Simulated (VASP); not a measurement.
# Tl (P6_3/mmc) in VASP: single point with LDA

Aim: the single point of Tl with LDA.

Everything below comes from runs of VASP 6.6.1. Logs are shortened: lines on timing, memory, paths and dates and some standing lists are left out, and cuts for length are marked.

## Step 1: The cell of the first run

Symmetry: P6_3/mmc, No. 194, hexagonal system. The conventional cell has a = 3.456 Å, b = 3.456 Å, c = 5.525 Å, α = 90.00°, β = 90.00°, γ = 120.00°. Tl (site symmetry -6m2) has 12 Tl at 3.41 to 3.46 Å within 4.5 Å.

## Step 2: Single point, LDA

The input, INCAR:

```
PREC = Accurate
ENCUT = 500
EDIFF = 1E-6
ISMEAR = 1
SIGMA = 0.2
LREAL = False
LASPH = True
NELM = 120
ALGO = Normal
ISIF = 2
LWAVE = False
LCHARG = True
GGA = CA
LELF = True
LVHAR = True
NBANDS = 20
GGA_COMPAT = False
```

The input, KPOINTS:

```
regular mesh
0
Gamma
  3 3 2
```

The input, POSCAR:

```
Tl
1.0
    3.4560000000      0.0000000000      0.0000000000
   -1.7280000000      2.9929837955      0.0000000000
    0.0000000000      0.0000000000      5.5250000000
Tl
2
Direct
    0.3333333333      0.6666666667      0.2500000000
    0.6666666667      0.3333333333      0.7500000000
```

Potentials or basis: VASP PAW LDA potentials, release 64 (Tl_d).

Started as:

```
$ cat potpaw_LDA.64/Tl_d/POTCAR > POTCAR
$ mpirun -np 1 vasp_std > vasp.out
```

OUTCAR:

```text
PREC = Accurate
   ENCUT = 500
   EDIFF = 1E-6
   ISMEAR = 1
   LREAL = False
   LASPH = True
   NELM = 120
   ISIF = 2
   GGA = CA

 ion  position               nearest neighbor table
   1  0.333  0.667  0.250-   2 3.41   2 3.41   2 3.41   2 3.41   2 3.41   2 3.41
   2  0.667  0.333  0.750-   1 3.41   1 3.41   1 3.41   1 3.41   1 3.41   1 3.41

  LATTYP: Found a hexagonal cell.
 ALAT       =     3.4560000000
 C/A-ratio  =     1.5986689815

  Lattice vectors:

 A1 = (   3.4560000000,   0.0000000000,   0.0000000000)
 A2 = (  -1.7280000000,   2.9929837955,   0.0000000000)
 A3 = (   0.0000000000,   0.0000000000,   5.5250000000)

Analysis of symmetry for initial positions (statically):
=====================================================================
 Subroutine PRICEL returns:
 Original cell was already a primitive cell.

 Routine SETGRP: Setting up the symmetry group for a
 hexagonal supercell.

 Subroutine GETGRP returns: Found 24 space group operations
 (whereof 12 operations were pure point group operations)
 out of a pool of 24 trial point group operations.

The static configuration has the point symmetry D_3d.
 The point group associated with its full space group is D_6h.

Analysis of symmetry for dynamics (positions and initial velocities):
=====================================================================
 Subroutine PRICEL returns:
 Original cell was already a primitive cell.

 Routine SETGRP: Setting up the symmetry group for a
 hexagonal supercell.

 Subroutine GETGRP returns: Found 24 space group operations
 (whereof 12 operations were pure point group operations)
 out of a pool of 24 trial point group operations.

The dynamic configuration has the point symmetry D_3d.
 The point group associated with its full space group is D_6h.

 Subroutine INISYM returns: Found 24 space group operations
 (whereof 12 operations are pure point group operations),
 and found     1 'primitive' translations

----------------------------------------------------------------------------------------

                                     Primitive cell

  volume of cell :      57.1492

  direct lattice vectors                    reciprocal lattice vectors
     3.456000000  0.000000000  0.000000000     0.289351852  0.167057370  0.000000000
    -1.728000000  2.992983795  0.000000000     0.000000000  0.334114739  0.000000000
     0.000000000  0.000000000  5.525000000     0.000000000  0.000000000  0.180995475

  length of vectors
     3.456000000  3.456000000  5.525000000     0.334114739  0.334114739  0.180995475

  position of ions in fractional coordinates (direct lattice)
     0.333333333  0.666666667  0.250000000
     0.666666667  0.333333333  0.750000000

  ion indices of the primitive-cell ions
   primitive index   ion index
                 1           1
                 2           2

----------------------------------------------------------------------------------------

 KPOINTS: regular mesh

Automatic generation of k-mesh.
 Grid dimensions read from file:
 generate k-points for:    3    3    2

 Generating k-lattice:

  Cartesian coordinates                     Fractional coordinates (reciprocal lattice)
     0.096450617  0.055685790  0.000000000     0.333333333 -0.000000000  0.000000000
     0.000000000  0.111371580  0.000000000     0.000000000  0.333333333  0.000000000
     0.000000000  0.000000000  0.090497738     0.000000000  0.000000000  0.500000000

  Length of vectors
     0.111371580  0.111371580  0.090497738

  Shift w.r.t. Gamma in fractional coordinates (k-lattice)
     0.000000000  0.000000000  0.000000000

 Subroutine IBZKPT returns following result:
 ===========================================

 Found      6 irreducible k-points:

 Following reciprocal coordinates:
            Coordinates               Weight
  0.000000  0.000000  0.000000      1.000000
  0.333333  0.000000  0.000000      6.000000
  0.333333  0.333333  0.000000      2.000000
  0.000000  0.000000  0.500000      1.000000
  0.333333  0.000000  0.500000      6.000000
  0.333333  0.333333  0.500000      2.000000
   k-points           NKPTS =      6   k-points in BZ     NKDIM =      6   number of bands    NBANDS=     20
   number of dos      NEDOS =    301   number of ions     NIONS =      2
   total plane-waves  NPLWV =  31360
   dimension x,y,z NGX =    28 NGY =   28 NGZ =   40
   dimension x,y,z NGXF=    56 NGYF=   56 NGZF=   80
   ions per type =               2
   NGX,Y,Z   is equivalent  to a cutoff of  13.47, 13.47, 12.04 a.u.
   NGXF,Y,Z  is equivalent  to a cutoff of  26.94, 26.94, 24.07 a.u.
 SYSTEM =  unknown system
   PREC   = accura    normal or accurate (medium, high low for compatibility)
   ISTART =      0    job   : 0-new  1-cont  2-samecut
   ICHARG =      2    charge: 1-file 2-atom 10-const
   ISPIN  =      1    spin polarized calculation?
   LNONCOLLINEAR =      F non collinear calculations
   LSORBIT =      F    spin-orbit coupling
   LASPH  =      T    aspherical Exc in radial PAW
   ENCUT  =  500.0 eV  36.75 Ry    6.06 a.u.   6.30  6.30 10.07*2*pi/ulx,y,z
   NELM   =    120;   NELMIN=  2; NELMDL= -5     # of ELM steps
   EDIFF  = 0.1E-05   stopping-criterion for ELM
   LREAL  =      F    real-space projection
   EDIFFG = 0.1E-04   stopping-criterion for IOM
   NSW    =      0    number of steps for IOM
   IBRION =     -1    ionic relax: 0-MD 1-quasi-New 2-CG
   NFREE  =      0    steps in history (QN), initial steepest desc. (CG)
   ISIF   =      2    stress and relaxation
   ISYM   =      2    0-nonsym 1-usesym 2-fastsym
   POTIM  = 0.5000    time-step for ionic-motion
   TEBEG  =    0.0;   TEEND  =   0.0 temperature during run
   PSTRESS=    0.0 pullay stress
   NELECT =      26.0000    total number of electrons
   NUPDOWN=      -1.0000    fix difference up-down
   EMIN   =  10.00;   EMAX   =-10.00  energy-range for DOS
   EFERMI =   0.00;   METHOD = LEGACY
   ISMEAR =     1;   SIGMA  =   0.20  broadening in eV -4-tet -1-fermi 0-gaus
   EFERMI_NEDOS =   21; number of points for ismear=-14 and -15
   IALGO  =     38    algorithm
   IMIX   =      4    mixing-type and parameters
     AMIX     =   0.40;   BMIX     =  1.00
     AMIX_MAG =   1.60;   BMIX_MAG =  1.00
  volume/ion in A,a.u.               =      28.57       192.83
  Fermi-wavevector in a.u.,A,eV,Ry     =   1.259107  2.379366 21.569987  1.585349
  Thomas-Fermi vector in A             =   2.392683
   LORBIT       =      0    0 simple, 1 ext, 2 COOP (PROOUT), +10 PAW based schemes
   GGA     = CA    functional components
   LHFCALC =     F    Hartree Fock is set to
   AEXX    =    0.0000 exact exchange contribution
   IVDW    =     0    specifies the selected vdW correction
   LEPSILON=     F    determine dielectric tensor
   LRPA    =     F    only Hartree local field effects (RPA)
 non-spin polarized calculation
 Methfessel and Paxton  Order N= 1 SIGMA  =   0.20
  energy-cutoff  :      500.00
  volume of cell :       57.15
 maximum number of plane-waves:      1461
 NGX is ok and might be reduce to    28

 number of electron      25.9999994 magnetization

 Free energy of the ion-electron system (eV)
  ---------------------------------------------------
  ext. energy  EPLUGINS =         0.00000000
  ---------------------------------------------------
  free energy    TOTEN  =        -5.14068001 eV

  energy without entropy =       -5.14458078  energy(sigma->0) =       -5.14198027

 E-fermi :   6.2033     XC(G=0): -10.5134

 val. band max:        6.1186860320   @ k =   0.3333   0.0000   0.0000
 cond. band min:       6.4452202424   @ k =   0.3333   0.3333   0.5000
 fundamental gap:      0.3265342104
 Fermi energy:         6.2033453412

 k-point     1 :       0.0000    0.0000    0.0000
  band No.  band energies     occupation
      1      -5.4669      2.00000
      2      -5.2888      2.00000
      3      -5.2888      2.00000
      4      -5.2346      2.00000
      5      -5.2346      2.00000
      6      -5.2100      2.00000
      7      -5.0884      2.00000
      8      -5.0884      2.00000
      9      -4.7485      2.00000
     10      -4.7485      2.00000
     11      -3.7836      2.00000
     12       1.1558      2.00000
     13       3.4895      2.00000
     14      14.2158      0.00000
     15      14.2158      0.00000
     16      16.2727      0.00000
     17      16.2727      0.00000
     18      16.5830      0.00000
     19      17.1695      0.00000
     20      17.1776      0.00000

 k-point     2 :       0.3333    0.0000    0.0000
  band No.  band energies     occupation
      1      -5.5722      2.00000
      2      -5.3766      2.00000
      3      -5.3312      2.00000
      4      -5.2221      2.00000
      5      -5.0685      2.00000
      6      -4.9859      2.00000
      7      -4.9433      2.00000
      8      -4.9022      2.00000
      9      -4.9014      2.00000
     10      -4.7052      2.00000
     11      -1.6214      2.00000
     12       2.3736      2.00000
     13       5.9305      2.06598
     14       6.1187      1.65022
     15       9.6127     -0.00000
     16      10.7834      0.00000
     17      12.5326      0.00000
     18      14.8343      0.00000
     19      15.0831      0.00000
     20      16.6881      0.00000

 k-point     3 :       0.3333    0.3333    0.0000
  band No.  band energies     occupation
      1      -5.4817      2.00000
      2      -5.2614      2.00000
      3      -5.2614      2.00000
      4      -5.1745      2.00000
      5      -5.1435      2.00000
      6      -5.1435      2.00000
      7      -5.0228      2.00000
      8      -4.8061      2.00000
      9      -4.8061      2.00000
     10      -4.7388      2.00000
     11       1.6560      2.00000
     12       1.6560      2.00000
     13       4.9329      2.00000
     14       8.0119     -0.00000
     15       8.0119     -0.00000
     16       8.9695     -0.00000
     17       9.4729     -0.00000
     18       9.4729     -0.00000
     19      12.9110      0.00000
     20      21.9404      0.00000

 k-point     4 :       0.0000    0.0000    0.5000
  band No.  band energies     occupation
      1      -5.3201      2.00000
      2      -5.3201      2.00000
      3      -5.3097      2.00000
      4      -5.3097      2.00000
      5      -5.3097      2.00000
      6      -5.3097      2.00000
      7      -4.8698      2.00000
      8      -4.8698      2.00000
      9      -4.8698      2.00000
     10      -4.8698      2.00000
     11      -2.3284      2.00000
     12      -2.3284      2.00000
     13       9.6548     -0.00000
     14       9.6548     -0.00000
     15      15.1818      0.00000
     16      15.1818      0.00000
     17      15.1818      0.00000
     18      15.1818      0.00000
     19      16.8234      0.00000
     20      16.8234      0.00000

 k-point     5 :       0.3333    0.0000    0.5000
  band No.  band energies     occupation
      1      -5.4666      2.00000
      2      -5.4666      2.00000
      3      -5.3278      2.00000
      4      -5.3278      2.00000
      5      -5.0366      2.00000
      6      -5.0366      2.00000
      7      -4.8574      2.00000
      8      -4.8574      2.00000
      9      -4.8196      2.00000
     10      -4.8196      2.00000
     11      -0.2331      2.00000
     12      -0.2331      2.00000
     13       6.7333     -0.00115
     14       6.7333     -0.00115
     15      11.6004      0.00000
     16      11.6004      0.00000
     17      12.4128      0.00000
     18      12.4128      0.00000
     19      15.2484      0.00000
     20      15.2484      0.00000

 k-point     6 :       0.3333    0.3333    0.5000
  band No.  band energies     occupation
      1      -5.3703      2.00000
      2      -5.3703      2.00000
      3      -5.1721      2.00000
      4      -5.1721      2.00000
      5      -5.1113      2.00000
      6      -5.1113      2.00000
      7      -5.0611      2.00000
      8      -5.0611      2.00000
      9      -4.7266      2.00000
     10      -4.7266      2.00000
     11       2.1810      2.00000
     12       2.1810      2.00000
     13       5.3738      2.00000
     14       5.3738      2.00000
     15       6.4452     -0.07084
     16       6.4452     -0.07084
     17      13.9053      0.00000
     18      13.9053      0.00000
     19      17.2167      0.00000
     20      17.2167      0.00000

------------------------ aborting loop because EDIFF is reached ----------------------------------------

  FORCE on cell =-STRESS in cart. coord.  units (eV):
  Direction    XX          YY          ZZ          XY          YZ          ZX
  --------------------------------------------------------------------------------------
  -------------------------------------------------------------------------------------
  Total       -0.6246401     -0.6246401     -0.7198083      0.0000000      0.0000000      0.0000000
  in kB      -17.5117719    -17.5117719    -20.1798083      0.0000000      0.0000000      0.0000000
  external PRESSURE =     -18.4011174 kB  Pullay stress =       0.0000000 kB

 VOLUME and BASIS-vectors are now :
 -----------------------------------------------------------------------------
  energy-cutoff  :      500.00
  volume of cell :       57.15
      direct lattice vectors                 reciprocal lattice vectors
     3.456000000  0.000000000  0.000000000     0.289351852  0.167057370  0.000000000
    -1.728000000  2.992983795  0.000000000     0.000000000  0.334114739  0.000000000
     0.000000000  0.000000000  5.525000000     0.000000000  0.000000000  0.180995475

 POSITION                                       TOTAL-FORCE (eV/Angst)
 -----------------------------------------------------------------------------------
     -0.00000      1.99532      1.38125        -0.000000      0.000000      0.000000
      1.72800      0.99766      4.14375         0.000000      0.000000      0.000000
 -----------------------------------------------------------------------------------
    total drift:                               -0.000000      0.000000     -0.000000

  FREE ENERGIE OF THE ION-ELECTRON SYSTEM (eV)
  ---------------------------------------------------
  free  energy   TOTEN  =        -5.1406800099 eV

  energy  without entropy=       -5.1445807756  energy(sigma->0) =       -5.14198027
```

Wall time 5.4 s (1 thread of Intel Xeon 8481C, shared host); peak memory 0.15 GiB.

What came out:

```
Free energy            : -5.1407 eV
Pressure               : -1.8 GPa
Band gap on the k mesh : zero (bands 13 and 14 overlap by 4.28 eV)
```

Caveat: the k points lie up to 0.70 Å⁻¹ apart, too coarse for converged energies and pressures of a metal; spin-orbit coupling is left out, which moves the levels of the heavy elements.

The gap in the log of VASP goes by the Fermi energy; the results here count the filled bands.